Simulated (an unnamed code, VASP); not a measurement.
# Al24H3NO36 in VASP and in the unnamed code

```
Al O N H
1.0
     9.51800    0.00000    0.00000
    -4.75900    8.24283    0.00000
     0.00000    0.00000   21.50635
Al O N H
24 36 1 3
Direct
  0.00000 0.00000 0.21692
  0.33516 0.16961 0.30509
  0.99982 0.00027 0.35741
  0.33333 0.16667 0.11625
  0.16667 0.33333 0.19418
  0.16944 0.33495 0.31717
  0.00000 0.50000 0.21692
  0.33445 0.66483 0.30509
  0.99973 0.49955 0.35745
  0.33333 0.66667 0.11625
  0.16667 0.83333 0.19418
  0.16666 0.83333 0.31777
  0.50000 0.00000 0.21692
  0.83333 0.16667 0.30593
  0.50045 0.00017 0.35742
  0.83333 0.16667 0.11625
  0.66667 0.33333 0.19418
  0.66505 0.33450 0.31717
  0.50000 0.50000 0.21692
  0.83038 0.66554 0.30509
  0.49999 0.50000 0.37712
  0.83333 0.66667 0.11625
  0.66667 0.83333 0.19418
  0.66550 0.83055 0.31717
  0.15312 0.00000 0.15521
  0.00000 0.15312 0.15521
  0.34688 0.34688 0.15521
  0.49511 0.17606 0.35948
  0.32777 0.32240 0.35740
  0.18096 0.00595 0.35875
  0.01021 0.33576 0.25899
  0.16431 0.17547 0.25837
  0.32076 0.48769 0.25660
  0.15312 0.50000 0.15521
  0.00000 0.65312 0.15521
  0.34688 0.84688 0.15521
  0.49463 0.67223 0.35740
  0.32499 0.81903 0.35875
  0.18094 0.50489 0.35948
  0.01117 0.83576 0.25872
  0.16424 0.67542 0.25872
  0.32459 0.98883 0.25872
  0.65312 0.00000 0.15521
  0.50000 0.15312 0.15521
  0.84688 0.34688 0.15521
  0.99653 0.17693 0.35898
  0.82307 0.31961 0.35898
  0.68040 0.00347 0.35898
  0.51230 0.33307 0.25660
  0.66423 0.17443 0.25900
  0.82451 0.48883 0.25837
  0.65312 0.50000 0.15521
  0.50000 0.65312 0.15521
  0.84688 0.84688 0.15521
  0.99404 0.67500 0.35875
  0.82394 0.81905 0.35948
  0.67759 0.50536 0.35740
  0.51117 0.83569 0.25837
  0.66692 0.67924 0.25660
  0.82557 0.98980 0.25900
  0.49979 0.49992 0.46957
  0.40331 0.50849 0.48575
  0.60474 0.59631 0.48587
  0.49112 0.39487 0.48581
```

Alike in both runs: task single point; functional PBE; dispersion D3(BJ); k mesh 1 × 1 × 1; occupations gaussian, width 0.03 eV; no spin polarisation.

|  | VASP | unnamed code |
| --- | --- | --- |
| version | VASP 6.6.1 | unnamed code |
| potentials or method | VASP PAW PBE potentials, release 64 (Al, O, N, H) | scalar-relativistic, plane waves, PAW |
| plane-wave cutoff (eV) | 520 | 550 |
| valence electrons in the cell | 296 | 296 |

VASP gave:

| Quantity | Value |
| --- | --- |
| rms of the force components (eV/Å) | 1.167 |

**Question.** Which values does the unnamed code return?

**Answer.** rms of the force components (eV/Å): 1.171.

Time and hardware:

|  | VASP | unnamed code |
| --- | --- | --- |
| wall time | not given | 2.8 s |
| run on | 1 core | 4 threads |
| processor | virtual AMD Turin | AMD EPYC 7R13 (Zen 3) |
| GPUs | none | 1 NVIDIA H100 GPU |
| launch command | `mpirun -np 1 vasp_gam > vasp.out` | not recorded |

Each time is that of a single run on a shared host, so it is rough. A run may also have computed things that aren't shown. The unnamed code was a development build. These times show the scale of the cost.
